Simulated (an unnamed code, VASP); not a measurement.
Hf2CO2: VASP beside the unnamed code

```
CELL_PARAMETERS angstrom
3.24277 0.00000 0.00000
-1.62139 2.80832 0.00000
0.00000 0.00000 25.98000
ATOMIC_POSITIONS crystal
O 0.00000 0.00000 0.53173
O 0.33333 0.66667 0.70904
Hf 0.33333 0.66667 0.56737
Hf 0.00000 0.00000 0.67331
C 0.66667 0.33333 0.62033
```

Alike in both runs: task single point; functional PBEsol; k mesh 12 × 12 × 1; occupations gaussian, width 0.04 eV; no spin polarisation.

```csv
,VASP,unnamed code
version,VASP 6.6.1,unnamed code
potentials or method,"VASP PAW PBE potentials, release 64 (O, Hf_pv, C), cutoff 520 eV","scalar-relativistic, plane waves, PAW"
valence electrons in the cell,36,68
```

```tsv
	VASP	unnamed code	unnamed code less VASP
gap on the k mesh at the Fermi level (eV)	0.93	0.90	-0.036
least direct gap on the mesh (eV)	2.08	2.07	-0.012
rms of the force components (eV/Å)	0.071	0.069	-0.0020
```

VASP's potentials were made for PBE, not for PBEsol, and the unnamed code warns of the same on its side. VASP's potentials hold 36 valence electrons a cell and the unnamed code's 68, so a difference there can come from the potentials and not from the codes.

Spin-orbit coupling is off throughout.

How long it took:

- unnamed code: 15 s of wall time on 2 threads of an Intel Xeon Platinum 8259CL (Skylake/Cascade Lake), started by `dft run input.yaml --threads 2 --pin off --max-ram 5120MiB --backend cpu --events-out ev --progress --plain --runs-dir out`.

Each run was timed once on a host shared with other jobs, which can slow it. A run may also have computed things that aren't shown. The unnamed code was a development build.
